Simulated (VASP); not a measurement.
# C13O in VASP: further runs

The runs below take C13O through single point, with PBE.

All numbers are computed with VASP 6.6.1; they aren't measurements. Logs are shortened: lines on timing, memory, paths and dates and some standing lists are left out, and cuts for length are marked.

## 1. The cell of the first run

The cell holds a wire or tube with vacuum around it, 14 atoms: a = 4.933 Å, b = 8.522 Å, c = 22.942 Å, α = 90.00°, β = 90.00°, γ = 90.00°.

## 2. Single point, PBE

INCAR reads:

```
PREC = Accurate
ENCUT = 520
EDIFF = 1E-6
ISMEAR = 0
SIGMA = 0.1
LREAL = F
LASPH = T
NELM = 80
ALGO = Normal
ISIF = 2
LWAVE = F
LCHARG = F
LDIPOL = T
IDIPOL = 3
DIPOL = 0.5 0.5 0.314
GGA = PE
NBANDS = 42
```

KPOINTS reads:

```
regular mesh
0
Gamma
  6 3 1
```

POSCAR reads:

```
C13O
1.0
    4.9326910638      0.0000000000      0.0000000000
    0.0000000000      8.5222964206      0.0000000000
    0.0000000000      0.0000000000     22.9416054000
C O
13 1
Direct
    0.0000000000      0.0000000000      0.1743557144
    0.5000000000      0.0000000000      0.1743557144
    0.2500000000      0.0000000000      0.2053898385
    0.7500000000      0.0000000000      0.2053898385
    0.2500000000      0.0000000000      0.2674580867
    0.7500000000      0.0000000000      0.2674580867
    0.0000000000      0.0000000000      0.2977124358
    0.5000000000      0.0000000000      0.2977124358
    0.0000000000      0.0000000000      0.3626190224
    0.5000000000      0.0000000000      0.3626190224
    0.2500000000      0.0000000000      0.3897549994
    0.7500000000      0.0000000000      0.3897549994
    0.1250000000      0.9091207391      0.5030862138
    0.1250000000      1.0908792609      0.5030862138
```

Potentials or basis: VASP PAW PBE potentials, release 64 (C, O).

On the command line:

```
$ cat potpaw_PBE.64/C/POTCAR potpaw_PBE.64/O/POTCAR > POTCAR
$ mpirun -np 1 vasp_std > vasp.out
```

OUTCAR:

```text
PREC = Accurate
   ENCUT = 520
   EDIFF = 1E-6
   ISMEAR = 0
   LREAL = F
   LASPH = T
   NELM = 80
   ISIF = 2
   GGA = PE

 ion  position               nearest neighbor table
   1  0.000  0.000  0.174-   3 1.42   4 1.42
   2  0.500  0.000  0.174-   3 1.42   4 1.42
   3  0.250  0.000  0.205-   1 1.42   2 1.42   5 1.42
   4  0.750  0.000  0.205-   1 1.42   2 1.42   6 1.42
   5  0.250  0.000  0.267-   7 1.42   8 1.42   3 1.42
   6  0.750  0.000  0.267-   7 1.42   8 1.42   4 1.42
   7  0.000  0.000  0.298-   5 1.42   6 1.42   9 1.49
   8  0.500  0.000  0.298-   5 1.42   6 1.42  10 1.49
   9  0.000  0.000  0.363-  11 1.38  12 1.38   7 1.49
  10  0.500  0.000  0.363-  11 1.38  12 1.38   8 1.49
  11  0.250  0.000  0.390-   9 1.38  10 1.38
  12  0.750  0.000  0.390-   9 1.38  10 1.38
  13  0.125  0.909  0.503-  14 1.55
  14  0.125  0.091  0.503-  13 1.55

  LATTYP: Found a simple orthorhombic cell.
 ALAT       =     4.9326910638
 B/A-ratio  =     1.7277174488
 C/A-ratio  =     4.6509309225

  Lattice vectors:

 A1 = (   4.9326910638,   0.0000000000,   0.0000000000)
 A2 = (   0.0000000000,   8.5222964206,   0.0000000000)
 A3 = (   0.0000000000,   0.0000000000,  22.9416054000)

Analysis of symmetry for initial positions (statically):
=====================================================================
 Subroutine PRICEL returns:
 Original cell was already a primitive cell.

 Routine SETGRP: Setting up the symmetry group for a
 simple orthorhombic supercell.

 Subroutine GETGRP returns: Found  1 space group operations
 (whereof  1 operations were pure point group operations)
 out of a pool of  8 trial point group operations.

The static configuration has the point symmetry C_1 .

Analysis of symmetry for dynamics (positions and initial velocities):
=====================================================================
 Subroutine PRICEL returns:
 Original cell was already a primitive cell.

 Routine SETGRP: Setting up the symmetry group for a
 simple orthorhombic supercell.

 Subroutine GETGRP returns: Found  1 space group operations
 (whereof  1 operations were pure point group operations)
 out of a pool of  8 trial point group operations.

The dynamic configuration has the point symmetry C_1 .

 Subroutine INISYM returns: Found  1 space group operations
 (whereof  1 operations are pure point group operations),
 and found     1 'primitive' translations

----------------------------------------------------------------------------------------

                                     Primitive cell

  volume of cell :     964.4159

  direct lattice vectors                    reciprocal lattice vectors
     4.932691064  0.000000000  0.000000000     0.202729096  0.000000000  0.000000000
     0.000000000  8.522296421  0.000000000     0.000000000  0.117339265  0.000000000
     0.000000000  0.000000000 22.941605400     0.000000000  0.000000000  0.043588929

  length of vectors
     4.932691064  8.522296421 22.941605400     0.202729096  0.117339265  0.043588929

  position of ions in fractional coordinates (direct lattice)
     0.000000000  0.000000000  0.174355714
     0.500000000  0.000000000  0.174355714
     0.250000000  0.000000000  0.205389838
     0.750000000  0.000000000  0.205389838
     0.250000000  0.000000000  0.267458087
     0.750000000  0.000000000  0.267458087
     0.000000000  0.000000000  0.297712436
     0.500000000  0.000000000  0.297712436
     0.000000000  0.000000000  0.362619022
     0.500000000  0.000000000  0.362619022
     0.250000000  0.000000000  0.389754999
     0.750000000  0.000000000  0.389754999
     0.125000000  0.909120739  0.503086214
     0.125000000  0.090879261  0.503086214

  ion indices of the primitive-cell ions
   primitive index   ion index
                 1           1
                 2           2
                 3           3
                 4           4
                 5           5
                 6           6
                 7           7
                 8           8
[... 21 lines left out ...]

  Length of vectors
     0.033788183  0.039113088  0.043588929

  Shift w.r.t. Gamma in fractional coordinates (k-lattice)
     0.000000000  0.000000000  0.000000000

 Subroutine IBZKPT returns following result:
 ===========================================

 Found     10 irreducible k-points:

 Following reciprocal coordinates:
            Coordinates               Weight
  0.000000  0.000000  0.000000      1.000000
  0.166667  0.000000  0.000000      2.000000
  0.333333  0.000000  0.000000      2.000000
  0.500000  0.000000  0.000000      1.000000
  0.000000  0.333333  0.000000      2.000000
  0.166667  0.333333  0.000000      2.000000
  0.166667 -0.333333  0.000000      2.000000
  0.333333  0.333333  0.000000      2.000000
  0.333333 -0.333333  0.000000      2.000000
  0.500000  0.333333  0.000000      2.000000
   k-points           NKPTS =     10   k-points in BZ     NKDIM =     10   number of bands    NBANDS=     42
   number of dos      NEDOS =    301   number of ions     NIONS =     14
   total plane-waves  NPLWV = 460800
   dimension x,y,z NGX =    40 NGY =   64 NGZ =  180
   dimension x,y,z NGXF=    80 NGYF=  128 NGZF=  360
   ions per type =              13   1
   NGX,Y,Z   is equivalent  to a cutoff of  13.48, 12.48, 13.04 a.u.
   NGXF,Y,Z  is equivalent  to a cutoff of  26.96, 24.97, 26.09 a.u.
 SYSTEM =  unknown system
   PREC   = accura    normal or accurate (medium, high low for compatibility)
   ISTART =      0    job   : 0-new  1-cont  2-samecut
   ICHARG =      2    charge: 1-file 2-atom 10-const
   ISPIN  =      1    spin polarized calculation?
   LNONCOLLINEAR =      F non collinear calculations
   LSORBIT =      F    spin-orbit coupling
   LASPH  =      T    aspherical Exc in radial PAW
   ENCUT  =  520.0 eV  38.22 Ry    6.18 a.u.   9.17 15.85 42.66*2*pi/ulx,y,z
   NELM   =     80;   NELMIN=  2; NELMDL= -5     # of ELM steps
   EDIFF  = 0.1E-05   stopping-criterion for ELM
   LREAL  =      F    real-space projection
   EDIFFG = 0.1E-04   stopping-criterion for IOM
   NSW    =      0    number of steps for IOM
   IBRION =     -1    ionic relax: 0-MD 1-quasi-New 2-CG
   NFREE  =      0    steps in history (QN), initial steepest desc. (CG)
   ISIF   =      2    stress and relaxation
   ISYM   =      2    0-nonsym 1-usesym 2-fastsym
   POTIM  = 0.5000    time-step for ionic-motion
   TEBEG  =    0.0;   TEEND  =   0.0 temperature during run
   PSTRESS=    0.0 pullay stress
   NELECT =      58.0000    total number of electrons
   NUPDOWN=      -1.0000    fix difference up-down
   EMIN   =  10.00;   EMAX   =-10.00  energy-range for DOS
   EFERMI =   0.00;   METHOD = LEGACY
   ISMEAR =     0;   SIGMA  =   0.10  broadening in eV -4-tet -1-fermi 0-gaus
   EFERMI_NEDOS =   21; number of points for ismear=-14 and -15
   IALGO  =     38    algorithm
   IMIX   =      4    mixing-type and parameters
     AMIX     =   0.40;   BMIX     =  1.00
     AMIX_MAG =   1.60;   BMIX_MAG =  1.00
  volume/ion in A,a.u.               =      68.89       464.87
  Fermi-wavevector in a.u.,A,eV,Ry     =   0.641401  1.212071  5.597365  0.411395
  Thomas-Fermi vector in A             =   1.707728
   LORBIT       =      0    0 simple, 1 ext, 2 COOP (PROOUT), +10 PAW based schemes
   GGA     = PE    functional components
   LHFCALC =     F    Hartree Fock is set to
   AEXX    =    0.0000 exact exchange contribution
   IVDW    =     0    specifies the selected vdW correction
   LEPSILON=     F    determine dielectric tensor
   LRPA    =     F    only Hartree local field effects (RPA)
 non-spin polarized calculation
 Gauss-broadening in eV      SIGMA  =   0.10
  energy-cutoff  :      520.00
  volume of cell :      964.42
 maximum number of plane-waves:     25994
 NGX is ok and might be reduce to    40

 dipolmoment           0.000000      0.000000      0.162861 electrons x Angstroem

 number of electron      58.0000008 magnetization

 dipolmoment           0.000000      0.000000     -0.051459 electrons x Angstroem

 Free energy of the ion-electron system (eV)
  ---------------------------------------------------
  ext. energy  EPLUGINS =         0.00000000
  ---------------------------------------------------
  free energy    TOTEN  =      -108.80813418 eV

  energy without entropy =     -108.74528934  energy(sigma->0) =     -108.77671176

 E-fermi :  -4.7170     XC(G=0):  -2.2162

 val. band max:       -4.7523825015   @ k =   0.5000   0.3333   0.0000
 cond. band min:      -4.6817428643   @ k =   0.5000   0.0000   0.0000
 fundamental gap:      0.0706396373
 Fermi energy:        -4.7170181645

 k-point     1 :       0.0000    0.0000    0.0000
  band No.  band energies     occupation
      1     -23.3822      2.00000
      2     -23.1674      2.00000
      3     -21.6961      2.00000
      4     -19.3481      2.00000
      5     -19.2046      2.00000
      6     -19.1825      2.00000
[... 429 lines left out ...]
     40       1.5904      0.00000
     41       2.3232      0.00000
 [bands above 41 left out]

------------------------ aborting loop because EDIFF is reached ----------------------------------------

 vacuum level on the upper side and lower side of the slab       (xc-potential included)        -0.140         0.092

  FORCE on cell =-STRESS in cart. coord.  units (eV):
  Direction    XX          YY          ZZ          XY          YZ          ZX
  --------------------------------------------------------------------------------------
  -------------------------------------------------------------------------------------
  Total       -0.0527116    -17.9225193      1.5029021     -0.1391973      0.9050114      0.0471434
  in kB       -0.0875694    -29.7745552      2.4967607     -0.2312475      1.5034891      0.0783191
  external PRESSURE =      -9.1217880 kB  Pullay stress =       0.0000000 kB

 VOLUME and BASIS-vectors are now :
 -----------------------------------------------------------------------------
  energy-cutoff  :      520.00
  volume of cell :      964.42
      direct lattice vectors                 reciprocal lattice vectors
     4.932691064  0.000000000  0.000000000     0.202729096  0.000000000  0.000000000
     0.000000000  8.522296421  0.000000000     0.000000000  0.117339265  0.000000000
     0.000000000  0.000000000 22.941605400     0.000000000  0.000000000  0.043588929

 POSITION                                       TOTAL-FORCE (eV/Angst)
 -----------------------------------------------------------------------------------
      0.00000      0.00000      4.00000        -0.031398      0.005344      1.664590
      2.46635      0.00000      4.00000         0.031009     -0.004491      1.634786
      1.23317      0.00000      4.71197         0.014149      0.004891     -3.234048
      3.69952      0.00000      4.71197        -0.016786     -0.004732     -3.149912
      1.23317      0.00000      6.13592         0.049625     -0.001158      1.436736
      3.69952      0.00000      6.13592        -0.046022     -0.012029      1.466835
      0.00000      0.00000      6.83000         0.040571      0.018836      0.185033
      2.46635      0.00000      6.83000        -0.050908      0.038331      0.068799
      0.00000      0.00000      8.31906        -0.062839      0.116643      0.153081
      2.46635      0.00000      8.31906         0.095157      0.102770     -0.232684
      1.23317      0.00000      8.94161         0.097901     -0.545729     -0.083523
      3.69952      0.00000      8.94161        -0.136722     -0.152745      0.264226
      0.61659      7.74780     11.54161         0.098006     11.746309     -0.660587
      0.61659      0.77450     11.54161        -0.081742    -11.312243      0.486668
 -----------------------------------------------------------------------------------
    total drift:                                0.000001     -0.000394     -0.000034

  FREE ENERGIE OF THE ION-ELECTRON SYSTEM (eV)
  ---------------------------------------------------
  free  energy   TOTEN  =      -108.8081341837 eV

  energy  without entropy=     -108.7452893386  energy(sigma->0) =     -108.77671176

 vacuum level on the upper side and lower side of the slab         1.344         1.574
```

Wall time 22 min (1 thread of Intel Xeon Platinum 8488C (Sapphire Rapids), shared host); peak memory 1 GiB.

What came out:

```yaml
Free_energy: -108.8081 eV
Largest_force: 11.765 eV/Å
Band_gap_on_the_k_mesh: 0.07 eV
```

Forces on the atoms (eV/Å):
```
C    -0.031   0.005   1.665
C     0.031  -0.004   1.635
C     0.014   0.005  -3.234
C    -0.017  -0.005  -3.150
C     0.050  -0.001   1.437
C    -0.046  -0.012   1.467
C     0.041   0.019   0.185
C    -0.051   0.038   0.069
C    -0.063   0.117   0.153
C     0.095   0.103  -0.233
C     0.098  -0.546  -0.084
C    -0.137  -0.153   0.264
C     0.098  11.746  -0.661
O    -0.082 -11.312   0.487
```

Levels at points of the mesh, in eV from the valence-band top:
```tsv
k point	band 27	band 28	band 29	band 30	band 31	band 32
(0.00, 0.00, 0.00)	-0.48	-0.24	-0.22	0.45	0.69	1.02
(0.50, 0.00, 0.00)	-1.58	-0.04	0.00	0.07	0.12	1.27
```

## 3. Single point, PBE

INCAR reads:

```
SYSTEM = C13O
PREC     = Accurate       ! precision mode
ENCUT    = 520            ! plane-wave cutoff, eV
EDIFF    = 1E-7           ! SCF threshold, eV
ISMEAR   = 0              ! smearing method
SIGMA    = 0.1            ! smearing width, eV
LREAL    = .FALSE.        ! projectors in reciprocal space
LASPH    = .TRUE.         ! aspherical terms in the spheres
NELM     = 80             ! most SCF steps
ALGO     = Normal         ! electronic algorithm
ISIF     = 2              ! what is computed and relaxed
LWAVE    = .FALSE.        ! write WAVECAR
LCHARG   = .FALSE.        ! write CHGCAR
LDIPOL   = .TRUE.       
IDIPOL   = 3            
DIPOL    = 0.5 0.5 0.321
GGA      = PE             ! functional
NBANDS   = 42             ! bands
```

KPOINTS reads:

```
regular mesh
0
G
  6 3 1
  0 0 0
```

POSCAR, as its differences from that of step 2:

```diff
@@ -20,3 +20,3 @@
     0.7500000000      0.0000000000      0.3897549994
-    0.1250000000      0.9091207391      0.5030862138
-    0.1250000000      1.0908792609      0.5030862138
+    0.1250000000      0.9091207391      0.5466751424
+    0.1250000000      1.0908792609      0.5466751424
```

Potentials or basis: VASP PAW PBE potentials, release 64 (C, O).

On the command line:

```
$ cat potpaw_PBE.64/C/POTCAR potpaw_PBE.64/O/POTCAR > POTCAR
$ mpirun -np 1 vasp_std > vasp.out
```

It took 19 min on 1 thread of Intel Xeon Platinum 8488C (Sapphire Rapids), shared host; peak memory 1 GiB.

It converged, with:

* Free energy: -108.7198 eV
* Largest force: 12.220 eV/Å
* Band gap on the k mesh: 0.09 eV

Forces on the atoms (eV/Å):
```
C     0.000   0.000   1.709
C     0.000   0.000   1.706
C     0.001   0.000  -3.300
C    -0.001  -0.001  -3.296
C     0.004  -0.001   1.541
C    -0.004  -0.001   1.540
C     0.001   0.004   0.017
C    -0.001   0.004   0.008
C    -0.003   0.025   0.057
C     0.004   0.023   0.012
C     0.015  -0.064   0.023
C    -0.015  -0.034   0.023
C     0.004  12.220  -0.090
O    -0.005 -12.175   0.049
```

Levels at points of the mesh, in eV from the valence-band top:
```
           k point  band 27  band 28  band 29  band 30  band 31  band 32
(0.00, 0.00, 0.00)    -0.40    -0.26    -0.23     0.65     0.69     1.05
(0.50, 0.00, 0.00)    -1.53     0.00     0.00     0.09     0.10     1.17
```
